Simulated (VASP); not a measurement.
# SnSe2 in VASP: single point with HSE06

Aim: the single point of SnSe2 with HSE06.

Program: VASP 6.6.1. These are calculated values, not measurements. Logs are shortened: lines on timing, memory, paths and dates and some standing lists are left out, and cuts for length are marked.

## Step 1: The cell of the first run

The cell holds a slab with vacuum, 3 atoms: a = 3.647 Å, b = 3.647 Å, c = 30.532 Å, α = 90.00°, β = 90.00°, γ = 120.00°.

## Step 2: Single point, HSE06 (strain -3.0%)

The input, POSCAR:

```
SnSe2
1.0
    3.6471089073      0.0000000000      0.0000000000
   -1.8235544536      3.1584889641      0.0000000000
    0.0000000000      0.0000000000     30.5319178408
Sn Se
1 2
Direct
    0.3333333333      0.6666666667      0.2947734907
    0.6666666667      0.3333333333      0.3509771882
    0.6666666667      0.3333333333      0.2385697932
```

The input, INCAR.step1:

```
SYSTEM = SnSe2
ALGO     = Normal         ! electronic algorithm
DIPOL    = 0.5 0.5 0.295
EDIFF    = 1E-5           ! SCF threshold, eV
ENCUT    = 520            ! plane-wave cutoff, eV
GGA      = PE             ! functional
IDIPOL   = 3            
ISIF     = 2              ! what is computed and relaxed
ISMEAR   = -1             ! smearing method
LASPH    = .TRUE.         ! aspherical terms in the spheres
LCHARG   = .FALSE.        ! write CHGCAR
LDIPOL   = .TRUE.       
LREAL    = .FALSE.        ! projectors in reciprocal space
LWAVE    = .TRUE.         ! write WAVECAR
NBANDS   = 20             ! bands
NELM     = 100            ! most SCF steps
PREC     = Accurate       ! precision mode
SIGMA    = 0.02           ! smearing width, eV
```

The input, INCAR.step2:

```
SYSTEM = SnSe2
ALGO     = Normal         ! electronic algorithm
DIPOL    = 0.5 0.5 0.295
EDIFF    = 1E-7           ! SCF threshold, eV
ENCUT    = 520            ! plane-wave cutoff, eV
GGA      = PE             ! functional
HFSCREEN = 0.2079         ! screening, 1/A
IDIPOL   = 3            
ISIF     = 2              ! what is computed and relaxed
ISMEAR   = -1             ! smearing method
ISTART   = 1            
LASPH    = .TRUE.         ! aspherical terms in the spheres
LCHARG   = .FALSE.        ! write CHGCAR
LDIPOL   = .TRUE.       
LHFCALC  = .TRUE.         ! exact exchange
LREAL    = .FALSE.        ! projectors in reciprocal space
LWAVE    = .FALSE.        ! write WAVECAR
NBANDS   = 20             ! bands
NELM     = 100            ! most SCF steps
PREC     = Accurate       ! precision mode
PRECFOCK = Normal       
SIGMA    = 0.02           ! smearing width, eV
```

The input, KPOINTS:

```
k-points
0
G
  6 6 1
  0 0 0
```

Potentials or basis: VASP PAW PBE potentials, release 64 (Sn_d, Se).

Run with:

```console
> cat potpaw_PBE.64/Sn_d/POTCAR potpaw_PBE.64/Se/POTCAR > POTCAR
> cp INCAR.step1 INCAR
> mpirun -np 1 vasp_std > vasp.out
> cp INCAR.step2 INCAR
> mpirun -np 1 vasp_std > vasp.out
```

OUTCAR:

```text
SYSTEM = SnSe2
   EDIFF = 1E-7
   ENCUT = 520
   GGA = PE
   HFSCREEN = 0.2079
   ISIF = 2
   ISMEAR = -1
   ISTART = 1
   LASPH = .TRUE.
   LHFCALC = .TRUE.
   LREAL = .FALSE.
   NELM = 100
   PREC = Accurate
   PRECFOCK = Normal

 ion  position               nearest neighbor table
   1  0.333  0.667  0.295-   2 2.72   3 2.72   2 2.72   3 2.72   2 2.72   3 2.72
   2  0.667  0.333  0.351-   1 2.72   1 2.72   1 2.72
   3  0.667  0.333  0.239-   1 2.72   1 2.72   1 2.72

  LATTYP: Found a hexagonal cell.
 ALAT       =     3.6471089073
 C/A-ratio  =     8.3715399284

  Lattice vectors:

 A1 = (   3.6471089073,   0.0000000000,   0.0000000000)
 A2 = (  -1.8235544536,   3.1584889641,   0.0000000000)
 A3 = (   0.0000000000,   0.0000000000,  30.5319178408)

Analysis of symmetry for initial positions (statically):
=====================================================================
 Subroutine PRICEL returns:
 Original cell was already a primitive cell.

 Routine SETGRP: Setting up the symmetry group for a
 hexagonal supercell.

 Subroutine GETGRP returns: Found 12 space group operations
 (whereof  6 operations were pure point group operations)
 out of a pool of 24 trial point group operations.

The static configuration has the point symmetry C_3v.
 The point group associated with its full space group is D_3h.

Analysis of symmetry for dynamics (positions and initial velocities):
=====================================================================
 Subroutine PRICEL returns:
 Original cell was already a primitive cell.

 Routine SETGRP: Setting up the symmetry group for a
 hexagonal supercell.

 Subroutine GETGRP returns: Found 12 space group operations
 (whereof  6 operations were pure point group operations)
 out of a pool of 24 trial point group operations.

The dynamic configuration has the point symmetry C_3v.
 The point group associated with its full space group is D_3h.

 Subroutine INISYM returns: Found 12 space group operations
 (whereof  6 operations are pure point group operations),
 and found     1 'primitive' translations

----------------------------------------------------------------------------------------

                                     Primitive cell

  volume of cell :     351.7079

  direct lattice vectors                    reciprocal lattice vectors
     3.647108907  0.000000000  0.000000000     0.274189783  0.158303545  0.000000000
    -1.823554454  3.158488964  0.000000000     0.000000000  0.316607090  0.000000000
     0.000000000  0.000000000 30.531917841     0.000000000  0.000000000  0.032752610

  length of vectors
     3.647108907  3.647108907 30.531917841     0.316607090  0.316607090  0.032752610

  position of ions in fractional coordinates (direct lattice)
     0.333333333  0.666666667  0.294773491
     0.666666667  0.333333333  0.350977188
     0.666666667  0.333333333  0.238569793

  ion indices of the primitive-cell ions
   primitive index   ion index
                 1           1
                 2           2
                 3           3

----------------------------------------------------------------------------------------

 KPOINTS: k-points

Automatic generation of k-mesh.
 Grid dimensions read from file:
 generate k-points for:    6    6    1

 Generating k-lattice:

  Cartesian coordinates                     Fractional coordinates (reciprocal lattice)
     0.045698297  0.026383924  0.000000000     0.166666667  0.000000000  0.000000000
     0.000000000  0.052767848  0.000000000     0.000000000  0.166666667  0.000000000
     0.000000000  0.000000000  0.032752610     0.000000000  0.000000000  1.000000000

  Length of vectors
     0.052767848  0.052767848  0.032752610

  Shift w.r.t. Gamma in fractional coordinates (k-lattice)
     0.000000000  0.000000000  0.000000000

 Subroutine IBZKPT returns following result:
 ===========================================

 Found      7 irreducible k-points:

 Following reciprocal coordinates:
            Coordinates               Weight
  0.000000  0.000000  0.000000      1.000000
  0.166667  0.000000  0.000000      6.000000
  0.333333  0.000000  0.000000      6.000000
  0.500000  0.000000  0.000000      3.000000
  0.166667  0.166667  0.000000      6.000000
  0.333333  0.166667  0.000000     12.000000
  0.333333  0.333333  0.000000      2.000000
   k-points           NKPTS =      7   k-points in BZ     NKDIM =     36   number of bands    NBANDS=     20
   number of dos      NEDOS =    301   number of ions     NIONS =      3
   total plane-waves  NPLWV = 188160
   dimension x,y,z NGX =    28 NGY =   28 NGZ =  240
   dimension x,y,z NGXF=    56 NGYF=   56 NGZF=  480
   ions per type =               1   2
   NGX,Y,Z   is equivalent  to a cutoff of  12.76, 12.76, 13.07 a.u.
   NGXF,Y,Z  is equivalent  to a cutoff of  25.53, 25.53, 26.14 a.u.
 SYSTEM =  SnSe2
   PREC   = accura    normal or accurate (medium, high low for compatibility)
   ISTART =      1    job   : 0-new  1-cont  2-samecut
   ICHARG =      0    charge: 1-file 2-atom 10-const
   ISPIN  =      1    spin polarized calculation?
   LNONCOLLINEAR =      F non collinear calculations
   LSORBIT =      F    spin-orbit coupling
   LASPH  =      T    aspherical Exc in radial PAW
   ENCUT  =  520.0 eV  38.22 Ry    6.18 a.u.   6.78  6.78 56.77*2*pi/ulx,y,z
   NELM   =    100;   NELMIN=  2; NELMDL=  0     # of ELM steps
   EDIFF  = 0.1E-06   stopping-criterion for ELM
   LREAL  =      F    real-space projection
   EDIFFG = 0.1E-05   stopping-criterion for IOM
   NSW    =      0    number of steps for IOM
   IBRION =     -1    ionic relax: 0-MD 1-quasi-New 2-CG
   NFREE  =      0    steps in history (QN), initial steepest desc. (CG)
   ISIF   =      2    stress and relaxation
   ISYM   =      3    0-nonsym 1-usesym 2-fastsym
   POTIM  = 0.5000    time-step for ionic-motion
   TEBEG  =    0.0;   TEEND  =   0.0 temperature during run
   PSTRESS=    0.0 pullay stress
   NELECT =      26.0000    total number of electrons
   NUPDOWN=      -1.0000    fix difference up-down
   EMIN   =  10.00;   EMAX   =-10.00  energy-range for DOS
   EFERMI =   0.00;   METHOD = LEGACY
   ISMEAR =    -1;   SIGMA  =   0.02  broadening in eV -4-tet -1-fermi 0-gaus
   EFERMI_NEDOS =   21; number of points for ismear=-14 and -15
   IALGO  =     38    algorithm
   IMIX   =      1    mixing-type and parameters
     AMIX     =   0.40;   BMIX     =  1.00
     AMIX_MAG =   1.60;   BMIX_MAG =  1.00
  volume/ion in A,a.u.               =     117.24       791.15
  Fermi-wavevector in a.u.,A,eV,Ry     =   0.687077  1.298387  6.422962  0.472074
  Thomas-Fermi vector in A             =   1.767488
   LORBIT       =      0    0 simple, 1 ext, 2 COOP (PROOUT), +10 PAW based schemes
   GGA     = PE    functional components
   LHFCALC =     T    Hartree Fock is set to
   PRECFOCK=normal    Normal, Fast or Accurate (Low or Medium for compatibility)
   ENCUT4O =  -1.0   cutoff for four orbital integrals eV
   NKREDX  =     1    reduce k-point grid by
   NKREDY  =     1    reduce k-point grid by
   NKREDZ  =     1    reduce k-point grid by
   AEXX    =    0.2500 exact exchange contribution
   HFSCREEN=    0.2079 screening length (either q_TF or 0.3 A-1)
   HFSCREENC=   0.2079 screening length for correlation (either q_TF or 0.3 A-1)
   ENCUTFOCK=  -1.0 apply spherical cutoff to Coloumb kernel
   IVDW    =     0    specifies the selected vdW correction
   LEPSILON=     F    determine dielectric tensor
   LRPA    =     F    only Hartree local field effects (RPA)
 non-spin polarized calculation
  energy-cutoff  :      520.00
  volume of cell :      351.71
 maximum number of plane-waves:      9501
 NGX is ok and might be reduce to    28
  NGX = 24; NGY = 24; NGZ =180

 number of electron      25.9999994 magnetization

 dipolmoment           0.000000      0.000000      0.000001 electrons x Angstroem

 Free energy of the ion-electron system (eV)
  ---------------------------------------------------
  ext. energy  EPLUGINS =         0.00000000
  ---------------------------------------------------
  free energy    TOTEN  =       -13.59548074 eV

  energy without entropy =      -13.59548017  energy(sigma->0) =      -13.59548046

 E-fermi :  -3.3453     XC(G=0):  -2.0089

 val. band max:       -3.5752138179   @ k =   0.0000   0.0000   0.0000
 cond. band min:      -3.1072595880   @ k =   0.5000   0.0000   0.0000
 fundamental gap:      0.4679542299
 Fermi energy:        -3.3452907275

 k-point     1 :       0.0000    0.0000    0.0000
  band No.  band energies     occupation
      1     -27.7293      2.00000
      2     -27.7293      2.00000
      3     -27.6298      2.00000
      4     -27.6298      2.00000
      5     -27.6205      2.00000
      6     -19.4679      2.00000
[... 12 lines left out ...]
     19       2.1629      0.00000
     20       2.3493      0.00000

 k-point     2 :       0.1667    0.0000    0.0000
  band No.  band energies     occupation
      1     -27.7352      2.00000
      2     -27.7104      2.00000
      3     -27.6483      2.00000
      4     -27.6332      2.00000
      5     -27.6096      2.00000
      6     -19.1352      2.00000
[... 12 lines left out ...]
     19       2.6648      0.00000
     20       2.7613      0.00000

 k-point     3 :       0.3333    0.0000    0.0000
  band No.  band energies     occupation
      1     -27.7492      2.00000
      2     -27.6843      2.00000
      3     -27.6724      2.00000
      4     -27.6401      2.00000
      5     -27.5863      2.00000
      6     -18.2894      2.00000
[... 12 lines left out ...]
     19       3.4074      0.00000
     20       3.9817      0.00000

 k-point     4 :       0.5000    0.0000    0.0000
  band No.  band energies     occupation
      1     -27.7568      2.00000
      2     -27.7020      2.00000
      3     -27.6532      2.00000
      4     -27.6435      2.00000
      5     -27.5742      2.00000
      6     -17.6968      2.00000
[... 12 lines left out ...]
     19       4.2802      0.00000
     20       5.3030      0.00000

 k-point     5 :       0.1667    0.1667    0.0000
  band No.  band energies     occupation
      1     -27.7375      2.00000
      2     -27.6900      2.00000
      3     -27.6727      2.00000
      4     -27.6411      2.00000
      5     -27.5922      2.00000
      6     -18.5363      2.00000
[... 12 lines left out ...]
     19       3.1231      0.00000
     20       3.6004      0.00000

 k-point     6 :       0.3333    0.1667    0.0000
  band No.  band energies     occupation
      1     -27.7387      2.00000
      2     -27.6947      2.00000
      3     -27.6695      2.00000
      4     -27.6508      2.00000
      5     -27.5764      2.00000
      6     -17.7287      2.00000
[... 12 lines left out ...]
     19       4.2726      0.00000
     20       5.1812      0.00000

 k-point     7 :       0.3333    0.3333    0.0000
  band No.  band energies     occupation
      1     -27.7153      2.00000
      2     -27.6932      2.00000
      3     -27.6839      2.00000
      4     -27.6627      2.00000
      5     -27.5744      2.00000
      6     -17.4063      2.00000
[... 12 lines left out ...]
     19       5.5891      0.00000
     20       5.7456      0.00000

------------------------ aborting loop because EDIFF is reached ----------------------------------------

 vacuum level on the upper side and lower side of the slab       (xc-potential included)         0.002         0.002

  FORCE on cell =-STRESS in cart. coord.  units (eV):
  Direction    XX          YY          ZZ          XY          YZ          ZX
  --------------------------------------------------------------------------------------
  -------------------------------------------------------------------------------------
  Total        2.2174469      2.2174469     -0.6854696      0.0000000     -0.0000000      0.0000000
  in kB       10.1014016     10.1014016     -3.1226016      0.0000000     -0.0000000      0.0000000
  external PRESSURE =       5.6934005 kB  Pullay stress =       0.0000000 kB

 VOLUME and BASIS-vectors are now :
 -----------------------------------------------------------------------------
  energy-cutoff  :      520.00
  volume of cell :      351.71
      direct lattice vectors                 reciprocal lattice vectors
     3.647108907  0.000000000  0.000000000     0.274189783  0.158303545  0.000000000
    -1.823554454  3.158488964  0.000000000     0.000000000  0.316607090  0.000000000
     0.000000000  0.000000000 30.531917841     0.000000000  0.000000000  0.032752610

 POSITION                                       TOTAL-FORCE (eV/Angst)
 -----------------------------------------------------------------------------------
     -0.00000      2.10566      9.00000         0.000000      0.000000      0.000000
      1.82355      1.05283     10.71601        -0.000000     -0.000000     -0.197613
      1.82355      1.05283      7.28399        -0.000000     -0.000000      0.197613
 -----------------------------------------------------------------------------------
    total drift:                               -0.000001      0.000000     -0.000006

  FREE ENERGIE OF THE ION-ELECTRON SYSTEM (eV)
  ---------------------------------------------------
  free  energy   TOTEN  =       -13.5954807429 eV

  energy  without entropy=      -13.5954801689  energy(sigma->0) =      -13.59548046

 vacuum level on the upper side and lower side of the slab         2.227         2.227
```

Run time: 71 min. Hardware: 1 thread of AMD EPYC 7R43 (Zen 3), shared host; peak memory 0.63 GiB.

What came out:

| Property | Result |
| --- | --- |
| Free energy | -13.5955 eV |
| Largest force | 0.198 eV/Å |
| Band gap on the k mesh | 0.47 eV (least direct gap 1.37 eV) |

Forces on the atoms (eV/Å):
```
Sn   0.000  0.000  0.000
Se   0.000  0.000 -0.198
Se   0.000  0.000  0.198
```

Caveat: the cell differs from its parent crystal (strain -3.0%); the PAW data sets were made with another functional, which shifts forces and pressure a little; spin-orbit coupling is left out, which moves the levels of the heavy elements.
